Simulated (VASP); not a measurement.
# TaC (Fm-3m) in VASP: single point with PBE+D3(BJ)

Aim: the single point of TaC with PBE+D3(BJ).

All numbers are computed with VASP 6.6.1; they aren't measurements. Logs are shortened: lines on timing, memory, paths and dates and some standing lists are left out, and cuts for length are marked.

**1. The cell of the first run**

The structure is cubic, space group Fm-3m (No. 225). Conventional cell: a = 4.444 Å, b = 4.444 Å, c = 4.444 Å, α = 90.00°, β = 90.00°, γ = 90.00°. Within 2.9 Å of Ta (site symmetry m-3m) lie 6 C at 2.22 Å. C (site symmetry m-3m) has 6 Ta at 2.22 Å within 2.9 Å.

**2. Single point, PBE+D3(BJ)**

File INCAR:

```
SYSTEM = TaC
ALGO = Normal
EDIFF = 1E-6
ENCUT = 600
GGA = PE
GGA_COMPAT = .FALSE.
ISIF = 2
ISMEAR = 0
IVDW = 12
LASPH = .TRUE.
LCHARG = .FALSE.
LREAL = .FALSE.
LWAVE = .FALSE.
NBANDS = 14
NELM = 120
PREC = Accurate
SIGMA = 0.1
```

File KPOINTS:

```
k-points
0
G
  16 16 16
  0 0 0
```

File POSCAR:

```
TaC
1.0
    0.0000000000      2.2222236471      2.2222236471
    2.2222236471      0.0000000000      2.2222236471
    2.2222236471      2.2222236471      0.0000000000
Ta C
1 1
Direct
    0.0000000000      0.0000000000      0.0000000000
    0.5000000000      0.5000000000      0.5000000000
```

Potentials or basis: VASP PAW PBE potentials, release 64 (Ta_pv, C).

Started as:

```bash
$ cat potpaw_PBE.64/Ta_pv/POTCAR potpaw_PBE.64/C/POTCAR > POTCAR
$ mpirun -np 1 vasp_std > vasp.out
```

OUTCAR:

```text
SYSTEM = TaC
   EDIFF = 1E-6
   ENCUT = 600
   GGA = PE
   ISIF = 2
   ISMEAR = 0
   IVDW = 12
   LASPH = .TRUE.
   LREAL = .FALSE.
   NELM = 120
   PREC = Accurate
 IVDW          = 12

 ion  position               nearest neighbor table
   1  0.000  0.000  0.000-   2 2.22   2 2.22   2 2.22   2 2.22   2 2.22   2 2.22
   2  0.500  0.500  0.500-   1 2.22   1 2.22   1 2.22   1 2.22   1 2.22   1 2.22

  LATTYP: Found a face centered cubic cell.
 ALAT       =     4.4444472942

  Lattice vectors:

 A1 = (   0.0000000000,   2.2222236471,   2.2222236471)
 A2 = (   2.2222236471,   0.0000000000,   2.2222236471)
 A3 = (   2.2222236471,   2.2222236471,   0.0000000000)

Analysis of symmetry for initial positions (statically):
=====================================================================
 Subroutine PRICEL returns:
 Original cell was already a primitive cell.

 Routine SETGRP: Setting up the symmetry group for a
 face centered cubic supercell.

 Subroutine GETGRP returns: Found 48 space group operations
 (whereof 48 operations were pure point group operations)
 out of a pool of 48 trial point group operations.

The static configuration has the point symmetry O_h .

Analysis of symmetry for dynamics (positions and initial velocities):
=====================================================================
 Subroutine PRICEL returns:
 Original cell was already a primitive cell.

 Routine SETGRP: Setting up the symmetry group for a
 face centered cubic supercell.

 Subroutine GETGRP returns: Found 48 space group operations
 (whereof 48 operations were pure point group operations)
 out of a pool of 48 trial point group operations.

The dynamic configuration has the point symmetry O_h .

 Subroutine INISYM returns: Found 48 space group operations
 (whereof 48 operations are pure point group operations),
 and found     1 'primitive' translations

----------------------------------------------------------------------------------------

                                     Primitive cell

  volume of cell :      21.9479

  direct lattice vectors                    reciprocal lattice vectors
     0.000000000  2.222223647  2.222223647    -0.224999856  0.224999856  0.224999856
     2.222223647  0.000000000  2.222223647     0.224999856 -0.224999856  0.224999856
     2.222223647  2.222223647  0.000000000     0.224999856  0.224999856 -0.224999856

  length of vectors
     3.142698820  3.142698820  3.142698820     0.389711182  0.389711182  0.389711182

  position of ions in fractional coordinates (direct lattice)
     0.000000000  0.000000000  0.000000000
     0.500000000  0.500000000  0.500000000

  ion indices of the primitive-cell ions
   primitive index   ion index
                 1           1
                 2           2

----------------------------------------------------------------------------------------

 KPOINTS: k-points

Automatic generation of k-mesh.
 Grid dimensions read from file:
 generate k-points for:   16   16   16

 Generating k-lattice:

  Cartesian coordinates                     Fractional coordinates (reciprocal lattice)
    -0.014062491  0.014062491  0.014062491     0.062500000  0.000000000  0.000000000
     0.014062491 -0.014062491  0.014062491     0.000000000  0.062500000  0.000000000
     0.014062491  0.014062491 -0.014062491     0.000000000  0.000000000  0.062500000

  Length of vectors
     0.024356949  0.024356949  0.024356949

  Shift w.r.t. Gamma in fractional coordinates (k-lattice)
     0.000000000  0.000000000  0.000000000

 Subroutine IBZKPT returns following result:
 ===========================================

 Found    145 irreducible k-points:

 Following reciprocal coordinates:
            Coordinates               Weight
  0.000000  0.000000  0.000000      1.000000
  0.062500  0.000000  0.000000      8.000000
  0.125000  0.000000  0.000000      8.000000
  0.187500  0.000000  0.000000      8.000000
  0.250000  0.000000  0.000000      8.000000
  0.312500  0.000000  0.000000      8.000000
[... 16 lines left out ...]
 -0.125000  0.062500  0.000000     24.000000
 -0.062500  0.062500  0.000000     12.000000
 [... further k-points ...]
   k-points           NKPTS =    145   k-points in BZ     NKDIM =    145   number of bands    NBANDS=     14
   number of dos      NEDOS =    301   number of ions     NIONS =      2
   total plane-waves  NPLWV =  21952
   dimension x,y,z NGX =    28 NGY =   28 NGZ =   28
   dimension x,y,z NGXF=    56 NGYF=   56 NGZF=   56
   ions per type =               1   1
   NGX,Y,Z   is equivalent  to a cutoff of  14.81, 14.81, 14.81 a.u.
   NGXF,Y,Z  is equivalent  to a cutoff of  29.62, 29.62, 29.62 a.u.
 SYSTEM =  TaC
   PREC   = accura    normal or accurate (medium, high low for compatibility)
   ISTART =      0    job   : 0-new  1-cont  2-samecut
   ICHARG =      2    charge: 1-file 2-atom 10-const
   ISPIN  =      1    spin polarized calculation?
   LNONCOLLINEAR =      F non collinear calculations
   LSORBIT =      F    spin-orbit coupling
   LASPH  =      T    aspherical Exc in radial PAW
   ENCUT  =  600.0 eV  44.10 Ry    6.64 a.u.   6.28  6.28  6.28*2*pi/ulx,y,z
   NELM   =    120;   NELMIN=  2; NELMDL= -5     # of ELM steps
   EDIFF  = 0.1E-05   stopping-criterion for ELM
   LREAL  =      F    real-space projection
   EDIFFG = 0.1E-04   stopping-criterion for IOM
   NSW    =      0    number of steps for IOM
   IBRION =     -1    ionic relax: 0-MD 1-quasi-New 2-CG
   NFREE  =      0    steps in history (QN), initial steepest desc. (CG)
   ISIF   =      2    stress and relaxation
   ISYM   =      2    0-nonsym 1-usesym 2-fastsym
   POTIM  = 0.5000    time-step for ionic-motion
   TEBEG  =    0.0;   TEEND  =   0.0 temperature during run
   PSTRESS=    0.0 pullay stress
   NELECT =      15.0000    total number of electrons
   NUPDOWN=      -1.0000    fix difference up-down
   EMIN   =  10.00;   EMAX   =-10.00  energy-range for DOS
   EFERMI =   0.00;   METHOD = LEGACY
   ISMEAR =     0;   SIGMA  =   0.10  broadening in eV -4-tet -1-fermi 0-gaus
   EFERMI_NEDOS =   21; number of points for ismear=-14 and -15
   IALGO  =     38    algorithm
   IMIX   =      4    mixing-type and parameters
     AMIX     =   0.40;   BMIX     =  1.00
     AMIX_MAG =   1.60;   BMIX_MAG =  1.00
  volume/ion in A,a.u.               =      10.97        74.06
  Fermi-wavevector in a.u.,A,eV,Ry     =   1.442030  2.725041 28.292624  2.079449
  Thomas-Fermi vector in A             =   2.560595
   LORBIT       =      0    0 simple, 1 ext, 2 COOP (PROOUT), +10 PAW based schemes
   GGA     = PE    functional components
   LHFCALC =     F    Hartree Fock is set to
   AEXX    =    0.0000 exact exchange contribution
   IVDW    =    12    specifies the selected vdW correction
   LEPSILON=     F    determine dielectric tensor
   LRPA    =     F    only Hartree local field effects (RPA)
 non-spin polarized calculation
 Gauss-broadening in eV      SIGMA  =   0.10
  energy-cutoff  :      600.00
  volume of cell :       21.95
 maximum number of plane-waves:       754
 NGX is ok and might be reduce to    28
   NGX = 13   NGY = 13   NGZ = 13

 number of electron      14.9999999 magnetization

 Free energy of the ion-electron system (eV)
  ---------------------------------------------------
  ext. energy  EPLUGINS =         0.00000000
  ---------------------------------------------------
  free energy    TOTEN  =       -22.19660789 eV

  energy without entropy =      -22.19499697  energy(sigma->0) =      -22.19580243

 E-fermi :   8.4467     XC(G=0): -13.2411

 val. band max:        8.4210119572   @ k =   0.4375   0.1875   0.0625
 cond. band min:       8.4686166453   @ k =   0.1250   0.0625   0.0000
 fundamental gap:      0.0476046882
 Fermi energy:         8.4467486575

 k-point     1 :       0.0000    0.0000    0.0000
  band No.  band energies     occupation
      1     -26.5796      2.00000
      2     -26.5796      2.00000
      3     -26.5796      2.00000
      4      -6.4003      2.00000
      5       7.1224      2.00000
      6       7.1224      2.00000
      7       7.1224      2.00000
      8       7.9857      2.00000
      9       7.9857      2.00000
     10       7.9857      2.00000
     11       9.1316      0.00000
     12       9.1316      0.00000
     13      15.1319      0.00000
     14      18.5276      0.00000

 k-point     2 :       0.0625    0.0000    0.0000
  band No.  band energies     occupation
      1     -26.6094      2.00000
      2     -26.5826      2.00000
      3     -26.5826      2.00000
      4      -6.2884      2.00000
      5       6.5172      2.00000
      6       6.8639      2.00000
      7       6.8639      2.00000
      8       7.6203      2.00000
      9       7.6203      2.00000
     10       8.3543      1.80897
     11       9.9774      0.00000
     12       9.9774      0.00000
     13      15.3490      0.00000
     14      18.8116      0.00000

 k-point     3 :       0.1250    0.0000    0.0000
  band No.  band energies     occupation
      1     -26.6932      2.00000
      2     -26.5910      2.00000
      3     -26.5910      2.00000
      4      -5.9616      2.00000
      5       5.4788      2.00000
      6       5.9865      2.00000
      7       5.9865      2.00000
      8       7.7940      2.00000
      9       7.7940      2.00000
     10       8.7770      0.00000
     11      11.3356      0.00000
     12      11.3356      0.00000
     13      15.9151      0.00000
     14      19.5979      0.00000
[... 324 lines left out ...]
 k-point    23 :      -0.1250    0.0625    0.0000
  band No.  band energies     occupation
      1     -26.7418      2.00000
      2     -26.6188      2.00000
      3     -26.5876      2.00000
      4      -5.7198      2.00000
      5       4.9473      2.00000
      6       5.4024      2.00000
      7       5.5759      2.00000
      8       7.6044      2.00000
      9       8.5407      0.18409
     10       9.1819      0.00000
     11      11.1069      0.00000
     12      12.6660      0.00000
     13      16.3366      0.00000
     14      20.1490      0.00000

 k-point    24 :      -0.0625    0.0625    0.0000
  band No.  band energies     occupation
      1     -26.6504      2.00000
      2     -26.5995      2.00000
      3     -26.5820      2.00000
      4      -6.1061      2.00000
      5       5.9984      2.00000
      6       6.1886      2.00000
      7       6.3199      2.00000
      8       7.2926      2.00000
      9       8.2046      1.99939
     10       8.7888      0.00000
     11      10.1126      0.00000
     12      11.2442      0.00000
     13      15.6978      0.00000
     14      19.2630      0.00000

 [... further k-points ...]

------------------------ aborting loop because EDIFF is reached ----------------------------------------

 Edisp (eV)   -0.92664

 E8    (eV) :    -0.4351

  FORCE on cell =-STRESS in cart. coord.  units (eV):
  Direction    XX          YY          ZZ          XY          YZ          ZX
  --------------------------------------------------------------------------------------
  -------------------------------------------------------------------------------------
  Total       0.08691     0.08691     0.08691     0.00000     0.00000     0.00000
  in kB       6.34444     6.34444     6.34444     0.00000     0.00000     0.00000
  external pressure =        6.34 kB  Pullay stress =        0.00 kB

 VOLUME and BASIS-vectors are now :
 -----------------------------------------------------------------------------
  energy-cutoff  :      600.00
  volume of cell :       21.95
      direct lattice vectors                 reciprocal lattice vectors
     0.000000000  2.222223647  2.222223647    -0.224999856  0.224999856  0.224999856
     2.222223647  0.000000000  2.222223647     0.224999856 -0.224999856  0.224999856
     2.222223647  2.222223647  0.000000000     0.224999856  0.224999856 -0.224999856

 POSITION                                       TOTAL-FORCE (eV/Angst)
 -----------------------------------------------------------------------------------
      0.00000      0.00000      0.00000        -0.000000     -0.000000     -0.000000
      2.22222      2.22222      2.22222         0.000000      0.000000      0.000000
 -----------------------------------------------------------------------------------
    total drift:                                0.000000      0.000000      0.000000

  FREE ENERGIE OF THE ION-ELECTRON SYSTEM (eV)
  ---------------------------------------------------
  free  energy   TOTEN  =       -23.1232498096 eV

  energy  without entropy=      -23.1216388831  energy(sigma->0) =      -23.12244435
```

Run time: 56 s. Hardware: 1 thread of Intel Xeon Platinum 8259CL at 2.50GHz (Skylake/Cascade Lake), shared host; peak memory 0.21 GiB.

What came out:

```
Free energy                : -23.1232 eV
Pressure                   : 0.6 GPa
Band gap on the k mesh     : zero (an odd number of electrons rules out a gap without spin polarisation)
Dispersion energy per atom : -0.463 eV
```

Caveat: spin-orbit coupling is left out, which moves the levels of the heavy elements; an odd number of electrons without spin polarisation forces a metal; a magnetic or distorted state may lie lower.

The gap in the log of VASP goes by the Fermi energy; the results here count the filled bands.